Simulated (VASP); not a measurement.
The system is Li2Se.

```
Se Li
1.0
     0.00000    2.94121    2.94121
     2.94121    0.00000    2.94121
     2.94121    2.94121    0.00000
Se Li
1 2
Cartesian
  0.0000 0.0000 0.0000
  4.4118 4.4118 4.4118
  1.4706 1.4706 1.4706
```

Base run:

```yaml
Program: VASP 6.6.1
Functional: PBEsol
Potentials_or_basis: VASP PAW PBE potentials, release 64 (Se, Li_sv)
Cutoff: 750 eV
k_mesh: 8 × 8 × 8
Occupations: fermi-dirac, width 0.05 eV
Spin: no spin polarisation
```

Its results: band gap on the k mesh 2.78 eV, indirect (least direct gap 3.50 eV); pressure 1.2 GPa.

Question: The run is repeated on the same cell with these changes: functional from PBEsol to r2SCAN; cutoff from 750 eV to 830 eV. What comes out?

Answer: Band gap on the k mesh 3.41 eV, indirect (least direct gap 4.43 eV); pressure 1.9 GPa.

r2SCAN gives the wider gap, since meta-GGAs in the generalised Kohn-Sham scheme recover part of the derivative discontinuity.

Caveats: the PAW data sets were made with another functional, which shifts forces and pressure a little.

A k mesh can miss the band edges.

Wall-clock times with 3 atoms in the input: PBEsol single point, 21 s on one MPI rank of Intel Xeon 6975P-C (Granite Rapids); r2SCAN single point, 3 min on one MPI rank of Intel Xeon Platinum 8259CL (Skylake/Cascade Lake). The times give a sense of scale, and aren't a controlled comparison. The hosts were shared with other jobs, which can slow a run.
